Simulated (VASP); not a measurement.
Here is a VASP 6.6.1 calculation.

The input INCAR:

```
  ALGO = Normal
  EDIFF = 1E-7
  ENCUT = 520
  GGA = PS
  ISIF = 2
  ISMEAR = 1
  ISPIN = 2
  IVDW = 13
  LASPH = True
  LCHARG = True
  LELF = True
  LMAXMIX = 6
  LORBIT = 11
  LREAL = False
  LVHAR = True
  LWAVE = False
  MAGMOM = 7 0
  NBANDS = 28
  NELM = 150
  PREC = Accurate
  SIGMA = 0.25
```

Contents of KPOINTS:

```
k-points
0
Gamma
  8 8 8
```

The input POSCAR:

```
GdRh
1.0
    3.4350000000      0.0000000000      0.0000000000
    0.0000000000      3.4350000000      0.0000000000
    0.0000000000      0.0000000000      3.4350000000
Gd Rh
1 1
Direct
    0.0000000000      0.0000000000      0.0000000000
    0.5000000000      0.5000000000      0.5000000000
```

Potentials or basis: VASP PAW PBE potentials, release 64 (Gd, Rh_pv).

Command:

```console
$ cat potpaw_PBE.64/Gd/POTCAR potpaw_PBE.64/Rh_pv/POTCAR > POTCAR
$ mpirun -np 1 vasp_std > vasp.out
```

Question: What does it give for the pressure?

Answer: -5.2 GPa.

Question: Estimate the dispersion energy per atom.

Answer: -0.318 eV.

Caveat: the cell stands under tension; the PAW data sets were made with another functional, which shifts forces and pressure a little. The state reached can hang on the start; a lower one may exist.

Cost: the PBEsol+D4 single point behind this (2 atoms in its input) took 87 s on one MPI rank of Intel Xeon Platinum 8488C (Sapphire Rapids). The host was shared with other jobs.
